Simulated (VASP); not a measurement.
## WSe2: single point with PBE+D3(BJ)

System: WSe2, a slab with vacuum.

```
W Se
1.0
     3.24294    0.00000    0.00000
    -1.62147    2.80847    0.00000
     0.00000    0.00000   46.52001
W Se
2 4
Cartesian
  0.0000 0.0000 20.0145
  1.6215 0.0000 26.5055
  0.0000 1.8694 21.7487
  1.6215 0.9344 18.2776
  0.0000 0.9344 28.2425
  1.6215 1.8694 24.7713
```

```
Program                : VASP 6.6.1
Task                   : single point
Functional             : PBE
Dispersion             : D3(BJ)
Potentials or basis    : VASP PAW PBE potentials, release 64 (W_sv, Se)
Cutoff                 : 400 eV
k mesh                 : 12 × 12 × 1
Occupations            : gaussian, width 0.1 eV
Spin                   : no spin polarisation
Dipole correction      : yes
Further INCAR settings : ALGO = Normal; EDIFF = 1e-06; NBANDS = 35; NELMDL = -8
```

| Property | Result |
| --- | --- |
| Largest force | 0.043 eV/Å |
| Band gap on the k mesh | zero (bands 26 and 27 overlap by 0.34 eV) |
| Dispersion energy per atom | -0.409 eV |

Forces on the atoms (eV/Å):
```
W    0.000  0.006  0.005
W    0.000  0.006 -0.005
Se   0.000 -0.002  0.035
Se   0.000 -0.003 -0.043
Se   0.000 -0.003  0.043
Se   0.000 -0.002 -0.035
```

Levels at points of the mesh, in eV from the Fermi level:
```
           k point  band 23  band 24  band 25  band 26  band 27  band 28  band 29  band 30
(0.00, 0.00, 0.00)    -0.58    -0.57    -0.57    -0.57     0.32     0.39     0.45     0.50
(0.50, 0.00, 0.00)    -2.39    -2.39    -1.34    -1.34     1.74     1.74     1.99     1.99
(0.00, 0.50, 0.00)    -2.47    -2.13    -1.44    -1.25     1.72     1.74     1.74     2.16
```

Wall time 21 min on 1 thread of Oxide Virtual Turin-like Processor, on a shared host, peak memory 0.64 GiB.

Caveat: spin-orbit coupling is left out, which moves the levels of the heavy elements.
